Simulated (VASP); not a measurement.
# Si (P6/mmm) in VASP: further runs, part 2 of 2

VASP 6.6.1. The steps go on from the part before.

## (3) Single point, PBE

This run uses another cell than the first one, of 15.07 Å³/atom.

INCAR

```
SYSTEM = Si
ALGO     = Normal         ! electronic algorithm
EDIFF    = 1E-6           ! SCF threshold, eV
ENCUT    = 500            ! plane-wave cutoff, eV
GGA      = PE             ! functional
GGA_COMPAT= .False.      
ISIF     = 2              ! what is computed and relaxed
ISMEAR   = 1              ! smearing method
LASPH    = .True.         ! aspherical terms in the spheres
LCHARG   = .False.        ! write CHGCAR
LREAL    = .False.        ! projectors in reciprocal space
LWAVE    = .False.        ! write WAVECAR
NBANDS   = 8              ! bands
NELM     = 120            ! most SCF steps
PREC     = Accurate       ! precision mode
SIGMA    = 0.05           ! smearing width, eV
```

KPOINTS

```
k-points
0
Gamma
  12 12 12
  0 0 0
```

POSCAR

```
Si
1.0
    2.6292118429      0.0000000000      0.0000000000
   -1.3146059215      2.2769642479      0.0000000000
    0.0000000000      0.0000000000      2.5178433652
Si
1
Direct
    0.0000000000      0.0000000000      0.0000000000
```

Potentials or basis: VASP PAW PBE potentials, release 64 (Si).

On the command line:

```console
cat potpaw_PBE.64/Si/POTCAR > POTCAR
mpirun -np 1 vasp_std > vasp.out
```

OUTCAR:

```text
SYSTEM = Si
   EDIFF = 1E-6
   ENCUT = 500
   GGA = PE
   ISIF = 2
   ISMEAR = 1
   LASPH = .True.
   LREAL = .False.
   NELM = 120
   PREC = Accurate

 ion  position               nearest neighbor table
   1  0.000  0.000  0.000-

  LATTYP: Found a hexagonal cell.
 ALAT       =     2.6292118429
 C/A-ratio  =     0.9576418774

  Lattice vectors:

 A1 = (   2.6292118429,   0.0000000000,   0.0000000000)
 A2 = (  -1.3146059215,   2.2769642479,   0.0000000000)
 A3 = (   0.0000000000,   0.0000000000,   2.5178433652)

Analysis of symmetry for initial positions (statically):
=====================================================================
 Subroutine PRICEL returns:
 Original cell was already a primitive cell.

 Routine SETGRP: Setting up the symmetry group for a
 hexagonal supercell.

 Subroutine GETGRP returns: Found 24 space group operations
 (whereof 24 operations were pure point group operations)
 out of a pool of 24 trial point group operations.

The static configuration has the point symmetry D_6h.
[... 159 lines left out ...]

 E-fermi :   9.3452     XC(G=0): -10.9581

 val. band max:        9.3426296883   @ k =   0.2500   0.0833   0.2500
 cond. band min:       9.3581699303   @ k =   0.3333   0.2500   0.4167
 fundamental gap:      0.0155402419
 Fermi energy:         9.3451880290

 k-point     1 :       0.0000    0.0000    0.0000
  band No.  band energies     occupation
      1      -4.5652      2.00000
      2      16.6404      0.00000
      3      16.6442      0.00000
      4      19.7516      0.00000
      5      19.7516      0.00000
      6      21.6917      0.00000
      7      21.6917      0.00000
      8      27.0326      0.00000
[... 243 lines left out ...]
 k-point    24 :       0.3333    0.0000    0.0833
  band No.  band energies     occupation
      1      -1.3390      2.00000
      2       7.5905      2.00000
      3      15.3802      0.00000
      4      15.7245      0.00000
      5      18.5190      0.00000
      6      24.7656      0.00000
      7      25.7272      0.00000
      8      31.3332      0.00000

 [... further k-points ...]

------------------------ aborting loop because EDIFF is reached ----------------------------------------

  FORCE on cell =-STRESS in cart. coord.  units (eV):
  Direction    XX          YY          ZZ          XY          YZ          ZX
  --------------------------------------------------------------------------------------
  -------------------------------------------------------------------------------------
  Total       -0.0015814     -0.0015814     -0.0068574      0.0000000     -0.0000000      0.0000000
  in kB       -0.1680903     -0.1680903     -0.7288865      0.0000000     -0.0000000      0.0000000
  external PRESSURE =      -0.3550223 kB  Pullay stress =       0.0000000 kB

 VOLUME and BASIS-vectors are now :
 -----------------------------------------------------------------------------
  energy-cutoff  :      500.00
  volume of cell :       15.07
      direct lattice vectors                 reciprocal lattice vectors
     2.629211843  0.000000000  0.000000000     0.380342118  0.219590624  0.000000000
    -1.314605922  2.276964248  0.000000000     0.000000000  0.439181248  0.000000000
     0.000000000  0.000000000  2.517843365     0.000000000  0.000000000  0.397165294

 POSITION                                       TOTAL-FORCE (eV/Angst)
 -----------------------------------------------------------------------------------
      0.00000      0.00000      0.00000         0.000000      0.000000      0.000000
 -----------------------------------------------------------------------------------
    total drift:                                0.000000     -0.000000      0.000000

  FREE ENERGIE OF THE ION-ELECTRON SYSTEM (eV)
  ---------------------------------------------------
  free  energy   TOTEN  =        -5.1093954761 eV

  energy  without entropy=       -5.1090960232  energy(sigma->0) =       -5.10929566
```

stdout:

```text
POSCAR found type information on POSCAR Si
 POSCAR found :  1 types and       1 ions
 scaLAPACK will be used
 LDA part: xc-table for (Slater+PW92), standard interpolation
 POSCAR, INCAR and KPOINTS ok, starting setup
 FFT: planning ... GRIDC
 FFT: planning ... GRID_SOFT
 FFT: planning ... GRID
 WAVECAR not read
 entering main loop
```

Run time: 6.7 s. Hardware: 1 thread of Intel Xeon Platinum 8259CL at 2.50GHz (Skylake/Cascade Lake), shared host; peak memory 0.12 GiB.

Results:

- Free energy: -5.1094 eV
- Pressure: 0.0 GPa
- Band gap on the k mesh: zero (bands 2 and 3 overlap by 11.71 eV)

## (4) Relaxation of cell and atoms, PBE

This run uses another cell than the first one, of 13.12 Å³/atom.

INCAR

```
SYSTEM = Si
  ALGO = Normal
  EDIFF = 1E-7
  EDIFFG = -0.01
  ENCUT = 500
  GGA = PE
  GGA_COMPAT = .FALSE.
  IBRION = 2
  ISIF = 3
  ISMEAR = 1
  LASPH = .TRUE.
  LCHARG = .FALSE.
  LREAL = .FALSE.
  LWAVE = .FALSE.
  NELM = 120
  NELMIN = 4
  NSW = 50
  PREC = Accurate
  SIGMA = 0.05
```

KPOINTS

```
k-points
0
G
  12 12 12
  0 0 0
```

POSCAR

```
Si
1.0
    2.5270000000      0.0000000000      0.0000000000
   -1.2635000000      2.1884462000      0.0000000000
    0.0000000000      0.0000000000      2.3730000000
Si
1
Direct
    0.0000000000      0.0000000000      0.0000000000
```

On the command line:

```console
cat potpaw_PBE.64/Si/POTCAR > POTCAR
mpirun -np 1 vasp_std > vasp.out
```

Wall time 21 s (1 thread of Intel Xeon Platinum 8259CL at 2.50GHz (Skylake/Cascade Lake), shared host); peak memory 0.12 GiB.

It converged, with:

```
Free energy                           : -5.1091 eV
Relaxed volume                        : 15.07 Å³/atom
Relaxed cell                          : a = 2.629 Å, b = 2.629 Å, c = 2.518 Å, α = 90.00°, β = 90.00°, γ = 120.00°
Space group after relaxing (to 0.1 Å) : P6/mmm (No. 191)
Energy gained by relaxing             : 116.1 meV/atom
Ionic steps                           : 7
Pressure after relaxing               : 0.0 GPa
Band gap on the k mesh                : zero (bands 2 and 3 overlap by 11.71 eV)
```

Step by step:
```tsv
step	energy change (eV)	largest force (eV/Å)	pressure (GPa)	volume (Å³)
1	0.0000	0.0000	20.52	13.12
2	-0.0722	0.0000	-7.87	16.58
3	-0.1161	0.0000	-0.16	15.09
4	-0.1161	0.0000	0.14	15.05
5	-0.1161	0.0000	0.18	15.04
6	-0.1161	0.0000	0.17	15.05
7	-0.1161	0.0000	-0.04	15.07
```

Final structure:
```
CELL_PARAMETERS angstrom
2.62918 0.00000 0.00000
-1.31459 2.27694 0.00000
0.00000 0.00000 2.51794
ATOMIC_POSITIONS crystal
Si 0.00000 0.00000 0.00000
```

Levels at points of the mesh, in eV from the Fermi level:
```tsv
k point	band 1	band 2	band 3	band 4	band 5	band 6
(0.00, 0.00, 0.00)	-13.91	7.29	7.30	10.41	10.41	12.35
(0.50, 0.00, 0.00)	-7.44	-6.64	5.24	6.62	12.12	14.55
(0.00, 0.00, 0.50)	-9.36	-7.05	13.71	13.71	14.87	14.87
(0.50, 0.00, 0.50)	-3.05	-2.11	-1.96	1.58	8.61	12.14
```

## (5) The runs side by side

| task | cell | gap on the mesh (eV) | pressure (GPa) |
| --- | --- | --- | --- |
| single point | a = 2.559, b = 2.559, c = 2.456 Å, angles 90.0, 90.0, 120.0°, 1 atom | none | 9.9 |
| single point | a = 2.629, b = 2.629, c = 2.518 Å, angles 90.0, 90.0, 120.0°, 1 atom | none | 0.0 |
| relaxation of cell and atoms | relaxed from a = 2.527, b = 2.527, c = 2.373 Å, angles 90.0, 90.0, 120.0°, 1 atom | none | 0.0 |

Alike in all rows: level PBE; potentials or basis VASP PAW PBE potentials, release 64 (Si); no spin polarisation; k mesh 12 × 12 × 12; cutoff (eV) 500; smearing methfessel-paxton 0.05 eV.

Caveats: the cell stands under pressure (at least some runs).

Absolute energies hang on the potentials; compare differences alone.
